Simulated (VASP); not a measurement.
# GaAs (Fm-3m) in VASP: further runs

GaAs is run at these levels: PBE0; tasks: single point.

Program: VASP 6.6.1. These are calculated values, not measurements. Logs are shortened: lines on timing, memory, paths and dates and some standing lists are left out, and cuts for length are marked.

## 1. The cell of the first run

The structure is cubic, space group Fm-3m (No. 225). The conventional cell has a = 5.240 Å, b = 5.240 Å, c = 5.240 Å, α = 90.00°, β = 90.00°, γ = 90.00°. Ga (site symmetry m-3m) has 6 As at 2.62 Å within 3.5 Å. Within 3.5 Å of As (site symmetry m-3m) lie 6 Ga at 2.62 Å.

## 2. Single point, PBE0

File POSCAR:

```
GaAs
1.0
    0.0000000000      2.6200000000      2.6200000000
    2.6200000000      0.0000000000      2.6200000000
    2.6200000000      2.6200000000      0.0000000000
Ga As
1 1
Direct
    0.0000000000      0.0000000000      0.0000000000
    0.5000000000      0.5000000000      0.5000000000
```

File INCAR.step1:

```
PREC     = Accurate       # precision mode
ENCUT    = 520            # plane-wave cutoff, eV
EDIFF    = 1E-5           # SCF threshold, eV
ISMEAR   = 0              # smearing method
SIGMA    = 0.05           # smearing width, eV
LREAL    = F              # projectors in reciprocal space
LASPH    = T              # aspherical terms in the spheres
NELM     = 60             # most SCF steps
ALGO     = Normal         # electronic algorithm
ISIF     = 2              # what is computed and relaxed
LWAVE    = T              # write WAVECAR
NBANDS   = 16             # bands
GGA      = PE             # functional
```

File INCAR.step2:

```
PREC     = Accurate       # precision mode
ENCUT    = 520            # plane-wave cutoff, eV
EDIFF    = 1E-6           # SCF threshold, eV
ISMEAR   = 0              # smearing method
SIGMA    = 0.05           # smearing width, eV
LREAL    = F              # projectors in reciprocal space
LASPH    = T              # aspherical terms in the spheres
NELM     = 60             # most SCF steps
ALGO     = Normal         # electronic algorithm
ISIF     = 2              # what is computed and relaxed
LWAVE    = F              # write WAVECAR
LCHARG   = T              # write CHGCAR
GGA      = PE             # functional
LHFCALC  = T              # exact exchange
AEXX     = 0.25           # exact-exchange fraction
PRECFOCK = Normal       
LELF     = T              # ELF
LVHAR    = T            
NBANDS   = 16             # bands
ISTART   = 1
```

File KPOINTS:

```
regular mesh
0
Gamma
  6 6 6
```

Potentials or basis: VASP PAW PBE potentials, release 64 (Ga_d, As).

Command:

```sh
cat potpaw_PBE.64/Ga_d/POTCAR potpaw_PBE.64/As/POTCAR > POTCAR
cp INCAR.step1 INCAR
mpirun -np 1 vasp_std > vasp.out
cp INCAR.step2 INCAR
mpirun -np 1 vasp_std > vasp.out
```

OUTCAR:

```text
PREC = Accurate
   ENCUT = 520
   EDIFF = 1E-6
   ISMEAR = 0
   LREAL = F
   LASPH = T
   NELM = 60
   ISIF = 2
   GGA = PE
   LHFCALC = T
   AEXX = 0.25
   PRECFOCK = Normal
   ISTART = 1

 ion  position               nearest neighbor table
   1  0.000  0.000  0.000-   2 2.62   2 2.62   2 2.62   2 2.62   2 2.62   2 2.62
   2  0.500  0.500  0.500-   1 2.62   1 2.62   1 2.62   1 2.62   1 2.62   1 2.62

  LATTYP: Found a face centered cubic cell.
 ALAT       =     5.2400000000

  Lattice vectors:

 A1 = (   0.0000000000,   2.6200000000,   2.6200000000)
 A2 = (   2.6200000000,   0.0000000000,   2.6200000000)
 A3 = (   2.6200000000,   2.6200000000,   0.0000000000)

Analysis of symmetry for initial positions (statically):
=====================================================================
 Subroutine PRICEL returns:
 Original cell was already a primitive cell.

 Routine SETGRP: Setting up the symmetry group for a
 face centered cubic supercell.

 Subroutine GETGRP returns: Found 48 space group operations
 (whereof 48 operations were pure point group operations)
 out of a pool of 48 trial point group operations.

The static configuration has the point symmetry O_h .

Analysis of symmetry for dynamics (positions and initial velocities):
=====================================================================
 Subroutine PRICEL returns:
 Original cell was already a primitive cell.

 Routine SETGRP: Setting up the symmetry group for a
 face centered cubic supercell.

 Subroutine GETGRP returns: Found 48 space group operations
 (whereof 48 operations were pure point group operations)
 out of a pool of 48 trial point group operations.

The dynamic configuration has the point symmetry O_h .

 Subroutine INISYM returns: Found 48 space group operations
 (whereof 48 operations are pure point group operations),
 and found     1 'primitive' translations

----------------------------------------------------------------------------------------

                                     Primitive cell

  volume of cell :      35.9695

  direct lattice vectors                    reciprocal lattice vectors
     0.000000000  2.620000000  2.620000000    -0.190839695  0.190839695  0.190839695
     2.620000000  0.000000000  2.620000000     0.190839695 -0.190839695  0.190839695
     2.620000000  2.620000000  0.000000000     0.190839695  0.190839695 -0.190839695

  length of vectors
     3.705239533  3.705239533  3.705239533     0.330544047  0.330544047  0.330544047

  position of ions in fractional coordinates (direct lattice)
     0.000000000  0.000000000  0.000000000
     0.500000000  0.500000000  0.500000000

  ion indices of the primitive-cell ions
   primitive index   ion index
                 1           1
                 2           2

----------------------------------------------------------------------------------------

 KPOINTS: regular mesh

Automatic generation of k-mesh.
 Grid dimensions read from file:
 generate k-points for:    6    6    6

 Generating k-lattice:

  Cartesian coordinates                     Fractional coordinates (reciprocal lattice)
    -0.031806616  0.031806616  0.031806616     0.166666667  0.000000000  0.000000000
     0.031806616 -0.031806616  0.031806616     0.000000000  0.166666667  0.000000000
     0.031806616  0.031806616 -0.031806616     0.000000000  0.000000000  0.166666667

  Length of vectors
     0.055090675  0.055090675  0.055090675

  Shift w.r.t. Gamma in fractional coordinates (k-lattice)
     0.000000000  0.000000000  0.000000000

 Subroutine IBZKPT returns following result:
 ===========================================

 Found     16 irreducible k-points:

 Following reciprocal coordinates:
            Coordinates               Weight
  0.000000  0.000000  0.000000      1.000000
  0.166667  0.000000  0.000000      8.000000
  0.333333  0.000000  0.000000      8.000000
  0.500000  0.000000  0.000000      4.000000
  0.166667  0.166667  0.000000      6.000000
  0.333333  0.166667  0.000000     24.000000
[... 8 lines left out ...]
 -0.333333  0.333333  0.166667     24.000000
 -0.333333  0.500000  0.166667     12.000000
   k-points           NKPTS =     16   k-points in BZ     NKDIM =    216   number of bands    NBANDS=     16
   number of dos      NEDOS =    301   number of ions     NIONS =      2
   total plane-waves  NPLWV =  21952
   dimension x,y,z NGX =    28 NGY =   28 NGZ =   28
   dimension x,y,z NGXF=    56 NGYF=   56 NGZF=   56
   ions per type =               1   1
   NGX,Y,Z   is equivalent  to a cutoff of  12.56, 12.56, 12.56 a.u.
   NGXF,Y,Z  is equivalent  to a cutoff of  25.13, 25.13, 25.13 a.u.
 SYSTEM =  unknown system
   PREC   = accura    normal or accurate (medium, high low for compatibility)
   ISTART =      1    job   : 0-new  1-cont  2-samecut
   ICHARG =      0    charge: 1-file 2-atom 10-const
   ISPIN  =      1    spin polarized calculation?
   LNONCOLLINEAR =      F non collinear calculations
   LSORBIT =      F    spin-orbit coupling
   LASPH  =      T    aspherical Exc in radial PAW
   ENCUT  =  520.0 eV  38.22 Ry    6.18 a.u.   6.89  6.89  6.89*2*pi/ulx,y,z
   NELM   =     60;   NELMIN=  2; NELMDL=  0     # of ELM steps
   EDIFF  = 0.1E-05   stopping-criterion for ELM
   LREAL  =      F    real-space projection
   EDIFFG = 0.1E-04   stopping-criterion for IOM
   NSW    =      0    number of steps for IOM
   IBRION =     -1    ionic relax: 0-MD 1-quasi-New 2-CG
   NFREE  =      0    steps in history (QN), initial steepest desc. (CG)
   ISIF   =      2    stress and relaxation
   ISYM   =      3    0-nonsym 1-usesym 2-fastsym
   POTIM  = 0.5000    time-step for ionic-motion
   TEBEG  =    0.0;   TEEND  =   0.0 temperature during run
   PSTRESS=    0.0 pullay stress
   NELECT =      18.0000    total number of electrons
   NUPDOWN=      -1.0000    fix difference up-down
   EMIN   =  10.00;   EMAX   =-10.00  energy-range for DOS
   EFERMI =   0.00;   METHOD = LEGACY
   ISMEAR =     0;   SIGMA  =   0.05  broadening in eV -4-tet -1-fermi 0-gaus
   EFERMI_NEDOS =   21; number of points for ismear=-14 and -15
   IALGO  =     38    algorithm
   IMIX   =      1    mixing-type and parameters
     AMIX     =   0.40;   BMIX     =  1.00
     AMIX_MAG =   1.60;   BMIX_MAG =  1.00
  volume/ion in A,a.u.               =      17.98       121.37
  Fermi-wavevector in a.u.,A,eV,Ry     =   1.299734  2.456141 22.984426  1.689308
  Thomas-Fermi vector in A             =   2.430978
   LORBIT       =      0    0 simple, 1 ext, 2 COOP (PROOUT), +10 PAW based schemes
   GGA     = PE    functional components
   LHFCALC =     T    Hartree Fock is set to
   PRECFOCK=normal    Normal, Fast or Accurate (Low or Medium for compatibility)
   ENCUT4O =  -1.0   cutoff for four orbital integrals eV
   NKREDX  =     1    reduce k-point grid by
   NKREDY  =     1    reduce k-point grid by
   NKREDZ  =     1    reduce k-point grid by
   AEXX    =    0.2500 exact exchange contribution
   HFSCREEN=    0.0000 screening length (either q_TF or 0.3 A-1)
   HFSCREENC=   0.0000 screening length for correlation (either q_TF or 0.3 A-1)
   ENCUTFOCK=  -1.0 apply spherical cutoff to Coloumb kernel
   IVDW    =     0    specifies the selected vdW correction
   LEPSILON=     F    determine dielectric tensor
   LRPA    =     F    only Hartree local field effects (RPA)
 non-spin polarized calculation
 Gauss-broadening in eV      SIGMA  =   0.05
  energy-cutoff  :      520.00
  volume of cell :       35.97
 maximum number of plane-waves:       982
  NGX = 24; NGY = 24; NGZ = 24

 number of electron      18.0000010 magnetization

 Free energy of the ion-electron system (eV)
  ---------------------------------------------------
  ext. energy  EPLUGINS =         0.00000000
  ---------------------------------------------------
  free energy    TOTEN  =        -9.81998201 eV

  energy without entropy =       -9.81898893  energy(sigma->0) =       -9.81948547

 E-fermi :   6.0070     XC(G=0):  -8.6756

 val. band max:        5.6139852740   @ k =   0.1667   0.0000   0.0000
 cond. band min:       6.0182686186   @ k =   0.3333   0.0000   0.0000
 fundamental gap:      0.4042833446
 Fermi energy:         6.0070030157

 k-point     1 :       0.0000    0.0000    0.0000
  band No.  band energies     occupation
      1     -12.2263      2.00000
      2     -12.2258      2.00000
      3     -12.1941      2.00000
      4     -12.1937      2.00000
      5     -12.1932      2.00000
      6      -9.8341      2.00000
[... 8 lines left out ...]
     15      15.3810      0.00000
     16      15.3838      0.00000

 k-point     2 :       0.1667    0.0000    0.0000
  band No.  band energies     occupation
      1     -12.2348      2.00000
      2     -12.2342      2.00000
      3     -12.1951      2.00000
      4     -12.1865      2.00000
      5     -12.1855      2.00000
      6      -9.3876      2.00000
[... 8 lines left out ...]
     15      15.3198      0.00000
     16      15.3212      0.00000

 k-point     3 :       0.3333    0.0000    0.0000
  band No.  band energies     occupation
      1     -12.2543      2.00000
      2     -12.2536      2.00000
      3     -12.1999      2.00000
      4     -12.1685      2.00000
      5     -12.1675      2.00000
      6      -8.1276      2.00000
[... 8 lines left out ...]
     15      17.8808      0.00000
     16      17.8815      0.00000

 k-point     4 :       0.5000    0.0000    0.0000
  band No.  band energies     occupation
      1     -12.2643      2.00000
      2     -12.2636      2.00000
      3     -12.2030      2.00000
      4     -12.1591      2.00000
      5     -12.1581      2.00000
      6      -6.9476      2.00000
[... 8 lines left out ...]
     15      21.1194      0.00000
     16      21.1196      0.00000
[... 172 lines left out ...]
 k-point    14 :       0.5000    0.3333    0.1667
  band No.  band energies     occupation
      1     -12.3240      2.00000
      2     -12.2348      2.00000
      3     -12.1991      2.00000
      4     -12.1664      2.00000
      5     -12.1565      2.00000
      6      -7.0249      2.00000
[... 8 lines left out ...]
     15      20.5040      0.00000
     16      20.5201      0.00000

 k-point    15 :      -0.3333    0.3333    0.1667
  band No.  band energies     occupation
      1     -12.3344      2.00000
      2     -12.2423      2.00000
      3     -12.1864      2.00000
      4     -12.1785      2.00000
      5     -12.1488      2.00000
      6      -6.0338      2.00000
[... 8 lines left out ...]
     15      18.1526      0.00000
     16      22.8316      0.00000

 k-point    16 :      -0.3333    0.5000    0.1667
  band No.  band energies     occupation
      1     -12.3722      2.00000
      2     -12.2263      2.00000
      3     -12.2030      2.00000
      4     -12.1630      2.00000
      5     -12.1417      2.00000
      6      -5.6745      2.00000
[... 8 lines left out ...]
     15      20.8123      0.00000
     16      23.8188      0.00000

------------------------ aborting loop because EDIFF is reached ----------------------------------------

  FORCE on cell =-STRESS in cart. coord.  units (eV):
  Direction    XX          YY          ZZ          XY          YZ          ZX
  --------------------------------------------------------------------------------------
  -------------------------------------------------------------------------------------
  Total        0.9467345      0.9467345      0.9467345     -0.0000000     -0.0000000      0.0000000
  in kB       42.1701294     42.1701294     42.1701294     -0.0000000     -0.0000000      0.0000000
  external PRESSURE =      42.1701294 kB  Pullay stress =       0.0000000 kB

 VOLUME and BASIS-vectors are now :
 -----------------------------------------------------------------------------
  energy-cutoff  :      520.00
  volume of cell :       35.97
      direct lattice vectors                 reciprocal lattice vectors
     0.000000000  2.620000000  2.620000000    -0.190839695  0.190839695  0.190839695
     2.620000000  0.000000000  2.620000000     0.190839695 -0.190839695  0.190839695
     2.620000000  2.620000000  0.000000000     0.190839695  0.190839695 -0.190839695

 POSITION                                       TOTAL-FORCE (eV/Angst)
 -----------------------------------------------------------------------------------
      0.00000      0.00000      0.00000         0.000000      0.000000      0.000000
      2.62000      2.62000      2.62000         0.000000      0.000000     -0.000000
 -----------------------------------------------------------------------------------
    total drift:                                0.000000      0.000000      0.000000

  FREE ENERGIE OF THE ION-ELECTRON SYSTEM (eV)
  ---------------------------------------------------
  free  energy   TOTEN  =        -9.8199820096 eV

  energy  without entropy=       -9.8189889298  energy(sigma->0) =       -9.81948547
```

It took 40 min on 1 thread of Intel Xeon Platinum 8488C (Sapphire Rapids), shared host; peak memory 0.19 GiB.

Results:

```yaml
Free_energy: -9.8200 eV
Pressure: 4.2 GPa
Band_gap_on_the_k_mesh: zero (bands 9 and 10 overlap by 4.49 eV)
```

Levels at points of the mesh, in eV from the Fermi level:
| k point | band 6 | band 7 | band 8 | band 9 | band 10 | band 11 | band 12 | band 13 |
| --- | --- | --- | --- | --- | --- | --- | --- | --- |
| (0.00, 0.00, 0.00) | -15.84 | -0.44 | -0.44 | -0.43 | 1.50 | 8.25 | 8.25 | 8.25 |
| (0.50, 0.00, 0.00) | -12.95 | -9.55 | 0.35 | 0.38 | 3.65 | 3.68 | 3.69 | 5.85 |
| (0.50, 0.50, 0.00) | -11.83 | -7.30 | -4.08 | -3.65 | -3.64 | 4.06 | 12.35 | 12.35 |

Caveat: the cell stands under pressure; the PAW data sets were made with another functional, which shifts forces and pressure a little.

## 3. Single point, PBE0

This run uses another cell than the first one, of 18.64 Å³/atom.

File POSCAR:

```
GaAs
1.0
    0.0000000000      2.6512506050      2.6512506050
    2.6512506050      0.0000000000      2.6512506050
    2.6512506050      2.6512506050      0.0000000000
Ga As
1 1
Direct
    0.0000000000      0.0000000000      0.0000000000
    0.5000000000      0.5000000000      0.5000000000
```

File INCAR.step1:

```
SYSTEM = GaAs
PREC     = Accurate       ! precision mode
ENCUT    = 520            ! plane-wave cutoff, eV
EDIFF    = 1E-5           ! SCF threshold, eV
ISMEAR   = 0              ! smearing method
SIGMA    = 0.05           ! smearing width, eV
LREAL    = .FALSE.        ! projectors in reciprocal space
LASPH    = .TRUE.         ! aspherical terms in the spheres
NELM     = 80             ! most SCF steps
ALGO     = Normal         ! electronic algorithm
ISIF     = 2              ! what is computed and relaxed
LWAVE    = .TRUE.         ! write WAVECAR
LCHARG   = .FALSE.        ! write CHGCAR
GGA      = PE             ! functional
NBANDS   = 16             ! bands
```

File INCAR.step2:

```
SYSTEM = GaAs
PREC     = Accurate       ! precision mode
ENCUT    = 520            ! plane-wave cutoff, eV
EDIFF    = 1E-6           ! SCF threshold, eV
ISMEAR   = 0              ! smearing method
SIGMA    = 0.05           ! smearing width, eV
LREAL    = .FALSE.        ! projectors in reciprocal space
LASPH    = .TRUE.         ! aspherical terms in the spheres
NELM     = 80             ! most SCF steps
ALGO     = Normal         ! electronic algorithm
ISIF     = 2              ! what is computed and relaxed
LWAVE    = .FALSE.        ! write WAVECAR
LCHARG   = .FALSE.        ! write CHGCAR
GGA      = PE             ! functional
LHFCALC  = .TRUE.         ! exact exchange
AEXX     = 0.25           ! exact-exchange fraction
PRECFOCK = Normal       
ISTART   = 1            
NBANDS   = 16             ! bands
```

File KPOINTS:

```
regular mesh
0
G
  6 6 6
  0 0 0
```

Potentials or basis: VASP PAW PBE potentials, release 64 (Ga_d, As).

Command:

```sh
cat potpaw_PBE.64/Ga_d/POTCAR potpaw_PBE.64/As/POTCAR > POTCAR
cp INCAR.step1 INCAR
mpirun -np 1 vasp_std > vasp.out
cp INCAR.step2 INCAR
mpirun -np 1 vasp_std > vasp.out
```

Wall time 43 min (1 thread of Intel Xeon Platinum 8488C (Sapphire Rapids), shared host); peak memory 0.18 GiB.

The run converged. Its results:

```yaml
Free_energy: -9.8396 eV
Pressure: 0.7 GPa
Band_gap_on_the_k_mesh: zero (bands 9 and 10 overlap by 4.32 eV)
```

Levels at points of the mesh, in eV from the Fermi level:
| k point | band 6 | band 7 | band 8 | band 9 | band 10 | band 11 | band 12 | band 13 |
| --- | --- | --- | --- | --- | --- | --- | --- | --- |
| (0.00, 0.00, 0.00) | -15.52 | -0.44 | -0.43 | -0.42 | 1.11 | 8.22 | 8.23 | 8.23 |
| (0.50, 0.00, 0.00) | -12.78 | -9.31 | 0.34 | 0.37 | 3.56 | 3.68 | 3.69 | 5.62 |
| (0.50, 0.50, 0.00) | -11.75 | -7.03 | -4.13 | -3.51 | -3.51 | 4.15 | 11.98 | 11.98 |

Caveat: the PAW data sets were made with another functional, which shifts forces and pressure a little.

The gap in the log of VASP goes by the Fermi energy; the results here count the filled bands.